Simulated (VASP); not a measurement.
Here is a VASP 6.6.1 calculation.

Contents of INCAR:

```
SYSTEM = Ga2SnSe
PREC = Accurate ; ENCUT = 500
EDIFF = 1E-6 ; ISMEAR = 0
SIGMA = 0.15 ; LREAL = .False.
LASPH = .True. ; NELM = 120
ALGO = Normal ; ISIF = 2
LWAVE = .False. ; LCHARG = .False.
GGA = PE ; NBANDS = 31
GGA_COMPAT = .False.
```

KPOINTS

```
regular mesh
0
Gamma
  4 4 2
  0 0 0
```

The input POSCAR:

```
Ga2SnSe
1.0
    4.3745565153      0.0000000000      0.0000000000
   -2.1872782576      3.7884770725      0.0000000000
    0.0000000000      0.0000000000      6.9273388021
Ga Sn Se
2 1 1
Direct
    0.6666666667      0.3333333333      0.0035649246
    0.0000000000      0.0000000000      0.4894043160
    0.6666666667      0.3333333333      0.3918503185
    0.0000000000      0.0000000000      0.8651804409
```

Potentials or basis: VASP PAW PBE potentials, release 64 (Ga_d, Sn_d, Se).

Launch:

```sh
$ cat potpaw_PBE.64/Ga_d/POTCAR potpaw_PBE.64/Sn_d/POTCAR potpaw_PBE.64/Se/POTCAR > POTCAR
$ mpirun -np 1 vasp_std > vasp.out
```

Task: What does it give for the band gap on the k mesh?

Result: Zero (bands 23 and 24 overlap by 0.50 eV).

Task: What does it give for the pressure?

Result: 0.2 GPa.

Task: Estimate the largest force.

Result: 0.015 eV/Å.

Forces on the atoms (eV/Å):
```
Ga   0.000  0.000  0.013
Ga   0.000  0.000 -0.015
Sn   0.000  0.000  0.004
Se   0.000  0.000 -0.002
```

Caveat: the k points lie up to 0.45 Å⁻¹ apart, too coarse for converged energies and pressures of a metal; spin-orbit coupling is left out, which moves the levels of the heavy elements.

Timing: the PBE single point behind this (4 atoms in its input) took 27 s (wall time) on one MPI rank of Intel Xeon 8481C. The host was shared, so the time is rough.
